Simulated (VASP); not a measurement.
# CdF2 (Fm-3m) in VASP: further runs

CdF2 is run at these levels: LDA; tasks: relaxation of cell and atoms, single point.

All numbers are computed with VASP 6.6.1; they aren't measurements. Logs are shortened: lines on timing, memory, paths and dates and some standing lists are left out, and cuts for length are marked.

**1. The cell of the first run**

Symmetry: Fm-3m, No. 225, cubic system. Conventional cell: a = 5.401 Å, b = 5.401 Å, c = 5.401 Å, α = 90.00°, β = 90.00°, γ = 90.00°. Within 3.1 Å of Cd (site symmetry m-3m) lie 8 F at 2.34 Å. Within 3.1 Å of F (site symmetry -43m) lie 4 Cd at 2.34 Å and 6 F at 2.70 Å.

**2. Relaxation of cell and atoms, LDA**

INCAR

```
SYSTEM = CdF2
PREC = Accurate
ENCUT = 600
EDIFF = 1E-7
ISMEAR = 0
SIGMA = 0.02
LREAL = .FALSE.
LASPH = .TRUE.
NELM = 120
ALGO = Normal
ISIF = 3
LWAVE = .FALSE.
LCHARG = .FALSE.
IBRION = 2
NSW = 100
EDIFFG = -0.002
GGA_COMPAT = .FALSE.
NELMIN = 4
```

KPOINTS

```
Automatic mesh
0
G
  6 6 6
  0 0 0
```

POSCAR

```
CdF2
1.0
    0.0000000000      2.7005188900      2.7005188900
    2.7005188900      0.0000000000      2.7005188900
    2.7005188900      2.7005188900      0.0000000000
Cd F
1 2
Direct
    0.0000000000      0.0000000000      0.0000000000
    0.2500000000      0.2500000000      0.2500000000
    0.7500000000      0.7500000000      0.7500000000
```

Potentials or basis: VASP PAW LDA potentials, release 64 (Cd, F).

The run is started by

```sh
cat potpaw_LDA.64/Cd/POTCAR potpaw_LDA.64/F/POTCAR > POTCAR
mpirun -np 1 vasp_std > vasp.out
```

OUTCAR:

```text
SYSTEM = CdF2
   PREC = Accurate
   ENCUT = 600
   EDIFF = 1E-7
   ISMEAR = 0
   LREAL = .FALSE.
   LASPH = .TRUE.
   NELM = 120
   ISIF = 3
   IBRION = 2
   NSW = 100
   EDIFFG = -0.002
   NELMIN = 4

 ion  position               nearest neighbor table
   1  0.000  0.000  0.000-   2 2.34   3 2.34   3 2.34   3 2.34   3 2.34   2 2.34   2 2.34   2 2.34

   2  0.250  0.250  0.250-   1 2.34   1 2.34   1 2.34   1 2.34
   3  0.750  0.750  0.750-   1 2.34   1 2.34   1 2.34   1 2.34

  LATTYP: Found a face centered cubic cell.
 ALAT       =     5.4010377800

  Lattice vectors:

 A1 = (   0.0000000000,   2.7005188900,   2.7005188900)
 A2 = (   2.7005188900,   0.0000000000,   2.7005188900)
 A3 = (   2.7005188900,   2.7005188900,   0.0000000000)

Analysis of symmetry for initial positions (statically):
=====================================================================
 Subroutine PRICEL returns:
 Original cell was already a primitive cell.

 Routine SETGRP: Setting up the symmetry group for a
 face centered cubic supercell.

 Subroutine GETGRP returns: Found 48 space group operations
 (whereof 48 operations were pure point group operations)
 out of a pool of 48 trial point group operations.

The static configuration has the point symmetry O_h .

Analysis of symmetry for dynamics (positions and initial velocities):
=====================================================================
 Subroutine PRICEL returns:
 Original cell was already a primitive cell.

 Routine SETGRP: Setting up the symmetry group for a
 face centered cubic supercell.

 Subroutine GETGRP returns: Found 48 space group operations
 (whereof 48 operations were pure point group operations)
 out of a pool of 48 trial point group operations.

The dynamic configuration has the point symmetry O_h .

 Subroutine INISYM returns: Found 48 space group operations
 (whereof 48 operations are pure point group operations),
 and found     1 'primitive' translations

----------------------------------------------------------------------------------------

                                     Primitive cell

  volume of cell :      39.3887

  direct lattice vectors                    reciprocal lattice vectors
     0.000000000  2.700518890  2.700518890    -0.185149603  0.185149603  0.185149603
     2.700518890  0.000000000  2.700518890     0.185149603 -0.185149603  0.185149603
     2.700518890  2.700518890  0.000000000     0.185149603  0.185149603 -0.185149603

  length of vectors
     3.819110440  3.819110440  3.819110440     0.320688519  0.320688519  0.320688519

  position of ions in fractional coordinates (direct lattice)
     0.000000000  0.000000000  0.000000000
     0.250000000  0.250000000  0.250000000
     0.750000000  0.750000000  0.750000000

  ion indices of the primitive-cell ions
   primitive index   ion index
                 1           1
                 2           2
                 3           3

----------------------------------------------------------------------------------------

 KPOINTS: Automatic mesh

Automatic generation of k-mesh.
 Grid dimensions read from file:
 generate k-points for:    6    6    6

 Generating k-lattice:

  Cartesian coordinates                     Fractional coordinates (reciprocal lattice)
    -0.030858267  0.030858267  0.030858267     0.166666667  0.000000000  0.000000000
     0.030858267 -0.030858267  0.030858267     0.000000000  0.166666667  0.000000000
     0.030858267  0.030858267 -0.030858267     0.000000000  0.000000000  0.166666667

  Length of vectors
     0.053448087  0.053448087  0.053448087

  Shift w.r.t. Gamma in fractional coordinates (k-lattice)
     0.000000000  0.000000000  0.000000000

 Subroutine IBZKPT returns following result:
 ===========================================

 Found     16 irreducible k-points:

 Following reciprocal coordinates:
            Coordinates               Weight
  0.000000  0.000000  0.000000      1.000000
  0.166667  0.000000  0.000000      8.000000
  0.333333  0.000000  0.000000      8.000000
  0.500000  0.000000  0.000000      4.000000
  0.166667  0.166667  0.000000      6.000000
  0.333333  0.166667  0.000000     24.000000
[... 8 lines left out ...]
 -0.333333  0.333333  0.166667     24.000000
 -0.333333  0.500000  0.166667     12.000000
   k-points           NKPTS =     16   k-points in BZ     NKDIM =     16   number of bands    NBANDS=     17
   number of dos      NEDOS =    301   number of ions     NIONS =      3
   total plane-waves  NPLWV =  32768
   dimension x,y,z NGX =    32 NGY =   32 NGZ =   32
   dimension x,y,z NGXF=    64 NGYF=   64 NGZF=   64
   ions per type =               1   2
   NGX,Y,Z   is equivalent  to a cutoff of  13.93, 13.93, 13.93 a.u.
   NGXF,Y,Z  is equivalent  to a cutoff of  27.86, 27.86, 27.86 a.u.
 SYSTEM =  CdF2
   PREC   = accura    normal or accurate (medium, high low for compatibility)
   ISTART =      0    job   : 0-new  1-cont  2-samecut
   ICHARG =      2    charge: 1-file 2-atom 10-const
   ISPIN  =      1    spin polarized calculation?
   LNONCOLLINEAR =      F non collinear calculations
   LSORBIT =      F    spin-orbit coupling
   LASPH  =      T    aspherical Exc in radial PAW
   ENCUT  =  600.0 eV  44.10 Ry    6.64 a.u.   7.63  7.63  7.63*2*pi/ulx,y,z
   NELM   =    120;   NELMIN=  4; NELMDL= -5     # of ELM steps
   EDIFF  = 0.1E-06   stopping-criterion for ELM
   LREAL  =      F    real-space projection
   EDIFFG = -.2E-02   stopping-criterion for IOM
   NSW    =    100    number of steps for IOM
   IBRION =      2    ionic relax: 0-MD 1-quasi-New 2-CG
   NFREE  =      1    steps in history (QN), initial steepest desc. (CG)
   ISIF   =      3    stress and relaxation
   ISYM   =      2    0-nonsym 1-usesym 2-fastsym
   POTIM  = 0.5000    time-step for ionic-motion
   TEBEG  =    0.0;   TEEND  =   0.0 temperature during run
   PSTRESS=    0.0 pullay stress
   NELECT =      26.0000    total number of electrons
   NUPDOWN=      -1.0000    fix difference up-down
   EMIN   =  10.00;   EMAX   =-10.00  energy-range for DOS
   EFERMI =   0.00;   METHOD = LEGACY
   ISMEAR =     0;   SIGMA  =   0.02  broadening in eV -4-tet -1-fermi 0-gaus
   EFERMI_NEDOS =   21; number of points for ismear=-14 and -15
   IALGO  =     38    algorithm
   IMIX   =      4    mixing-type and parameters
     AMIX     =   0.40;   BMIX     =  1.00
     AMIX_MAG =   1.60;   BMIX_MAG =  1.00
  volume/ion in A,a.u.               =      13.13        88.60
  Fermi-wavevector in a.u.,A,eV,Ry     =   1.425417  2.693648 27.644519  2.031815
  Thomas-Fermi vector in A             =   2.545804
   LORBIT       =      0    0 simple, 1 ext, 2 COOP (PROOUT), +10 PAW based schemes
   GGA     = CA    functional components
   LHFCALC =     F    Hartree Fock is set to
   AEXX    =    0.0000 exact exchange contribution
   IVDW    =     0    specifies the selected vdW correction
   LEPSILON=     F    determine dielectric tensor
   LRPA    =     F    only Hartree local field effects (RPA)
 conjugate gradient relaxation of ions
 non-spin polarized calculation
 Gauss-broadening in eV      SIGMA  =   0.02
  energy-cutoff  :      600.00
  volume of cell :       39.39
 maximum number of plane-waves:      1363
 NGX is ok and might be reduce to    32

--------------------------------------- Ionic step        1  -------------------------------------------

 number of electron      25.9999990 magnetization

 Free energy of the ion-electron system (eV)
  ---------------------------------------------------
  ext. energy  EPLUGINS =         0.00000000
  ---------------------------------------------------
  free energy    TOTEN  =       -12.71067623 eV

  energy without entropy =      -12.71067623  energy(sigma->0) =      -12.71067623

------------------------ aborting loop because EDIFF is reached ----------------------------------------

  FORCE on cell =-STRESS in cart. coord.  units (eV):
  Direction    XX          YY          ZZ          XY          YZ          ZX
  --------------------------------------------------------------------------------------
  -------------------------------------------------------------------------------------
  Total       -1.3935893     -1.3935893     -1.3935893      0.0000000     -0.0000000      0.0000000
  in kB      -56.6857280    -56.6857280    -56.6857280      0.0000000     -0.0000000      0.0000000
  external PRESSURE =     -56.6857280 kB  Pullay stress =       0.0000000 kB

 VOLUME and BASIS-vectors are now :
 -----------------------------------------------------------------------------
  energy-cutoff  :      600.00
  volume of cell :       39.39
      direct lattice vectors                 reciprocal lattice vectors
     0.000000000  2.700518890  2.700518890    -0.185149603  0.185149603  0.185149603
     2.700518890  0.000000000  2.700518890     0.185149603 -0.185149603  0.185149603
     2.700518890  2.700518890  0.000000000     0.185149603  0.185149603 -0.185149603
[... 38 lines left out ...]
 POSITION                                       TOTAL-FORCE (eV/Angst)
 -----------------------------------------------------------------------------------
      0.00000      2.64000      2.64000         0.000000      0.000000      0.000000
      1.32000      1.32000      1.32000        -0.000000     -0.000000     -0.000000
      3.96000      3.96000      3.96000         0.000000      0.000000      0.000000
 -----------------------------------------------------------------------------------
    total drift:                               -0.000000     -0.000000      0.000000

  FREE ENERGIE OF THE ION-ELECTRON SYSTEM (eV)
  ---------------------------------------------------
  free  energy   TOTEN  =       -12.7418982202 eV

  energy  without entropy=      -12.7418982202  energy(sigma->0) =      -12.74189822

--------------------------------------- Ionic step        3  -------------------------------------------

 number of electron      26.0000002 magnetization

 Free energy of the ion-electron system (eV)
  ---------------------------------------------------
  ext. energy  EPLUGINS =         0.00000000
  ---------------------------------------------------
  free energy    TOTEN  =       -12.74664873 eV

  energy without entropy =      -12.74664873  energy(sigma->0) =      -12.74664873

 E-fermi :  -1.2235     XC(G=0): -11.3615

 val. band max:       -1.3392076629   @ k =  -0.3333   0.5000   0.1667
 cond. band min:       1.6323866580   @ k =   0.0000   0.0000   0.0000
 fundamental gap:      2.9715943208
 Fermi energy:        -1.2234809477

 k-point     1 :       0.0000    0.0000    0.0000
  band No.  band energies     occupation
      1     -22.0245      2.00000
      2     -20.7084      2.00000
      3      -7.1238      2.00000
      4      -7.1238      2.00000
      5      -7.1238      2.00000
      6      -5.6407      2.00000
[... 9 lines left out ...]
     16      11.1856      0.00000
     17      11.1856      0.00000
[... 320 lines left out ...]
 POSITION                                       TOTAL-FORCE (eV/Angst)
 -----------------------------------------------------------------------------------
      0.00000      0.00000      0.00000         0.000000     -0.000000      0.000000
      1.32778      1.32778      1.32778        -0.000000     -0.000000      0.000000
      3.98334      3.98334      3.98334         0.000000      0.000000     -0.000000
 -----------------------------------------------------------------------------------
    total drift:                                0.000000     -0.000000      0.000000

  FREE ENERGIE OF THE ION-ELECTRON SYSTEM (eV)
  ---------------------------------------------------
  free  energy   TOTEN  =       -12.7466487257 eV

  energy  without entropy=      -12.7466487257  energy(sigma->0) =      -12.74664873

 reached required accuracy - stopping structural energy minimisation
```

Run time: 28 s. Hardware: 1 thread of Intel Xeon (Emerald Rapids), shared host; peak memory 0.17 GiB.

What came out:

| Property | Result |
| --- | --- |
| Free energy | -12.7466 eV |
| Relaxed volume | 12.48 Å³/atom |
| Relaxed cell | a = 3.756 Å, b = 3.756 Å, c = 3.756 Å, α = 60.00°, β = 60.00°, γ = 60.00° |
| Space group after relaxing (to 0.1 Å) | Fm-3m (No. 225) |
| Energy gained by relaxing | 12.0 meV/atom |
| Ionic steps | 3 |
| Pressure after relaxing | 0.0 GPa |
| Band gap on the k mesh | 2.97 eV (least direct gap 3.37 eV) |

The path:
```
step  energy change (eV)  largest force (eV/Å)  pressure (GPa)  volume (Å³)
   1              0.0000                0.0000           -5.67        39.39
   2             -0.0312                0.0000            2.36        36.80
   3             -0.0360                0.0000            0.00        37.45
```

Final structure:
```
Cd F
1.0
     0.00000    2.65556    2.65556
     2.65556    0.00000    2.65556
     2.65556    2.65556    0.00000
Cd F
1 2
Direct
  0.00000 0.00000 0.00000
  0.25000 0.25000 0.25000
  0.75000 0.75000 0.75000
```

A k mesh can miss the band edges.

**3. Single point, LDA**

This run uses another cell than the first one, of 12.39 Å³/atom.

INCAR

```
PREC = Accurate ; ENCUT = 600
EDIFF = 1E-6 ; ISMEAR = 0
SIGMA = 0.02 ; LREAL = F
LASPH = T ; NELM = 120
ALGO = Normal ; ISIF = 2
LWAVE = F ; LCHARG = F
GGA = CA ; NBANDS = 20
GGA_COMPAT = F
```

KPOINTS

```
Automatic mesh
0
Gamma
  6 6 6
```

POSCAR

```
CdF2
1.0
    0.0000000000      2.6489576094      2.6489576094
    2.6489576094      0.0000000000      2.6489576094
    2.6489576094      2.6489576094      0.0000000000
Cd F
1 2
Direct
    0.0000000000      0.0000000000      0.0000000000
    0.2500000000      0.2500000000      0.2500000000
    0.7500000000      0.7500000000      0.7500000000
```

Potentials or basis: VASP PAW LDA potentials, release 64 (Cd, F).

The run is started by

```sh
cat potpaw_LDA.64/Cd/POTCAR potpaw_LDA.64/F/POTCAR > POTCAR
mpirun -np 1 vasp_std > vasp.out
```

Run time: 15 s. Hardware: 1 thread of Intel Xeon 8481C, shared host; peak memory 0.15 GiB.

The run converged. Its results:

- Free energy: -12.7382 eV
- Pressure: 1.0 GPa
- Band gap on the k mesh: 3.00 eV (least direct gap 3.39 eV)

Levels at points of the mesh, in eV from the valence-band top:
| k point | band 9 | band 10 | band 11 | band 12 | band 13 | band 14 | band 15 | band 16 | band 17 | band 18 |
| --- | --- | --- | --- | --- | --- | --- | --- | --- | --- | --- |
| (0.00, 0.00, 0.00) | -1.12 | -1.12 | -0.39 | -0.39 | -0.39 | 3.00 | 12.56 | 12.56 | 12.56 | 17.60 |
| (0.50, 0.00, 0.00) | -2.58 | -2.08 | -2.08 | -0.33 | -0.33 | 7.35 | 8.97 | 14.60 | 14.60 | 18.17 |
| (0.50, 0.50, 0.00) | -3.32 | -3.15 | -0.60 | -0.08 | -0.08 | 8.18 | 9.64 | 11.57 | 14.40 | 14.40 |

A k mesh can miss the band edges.
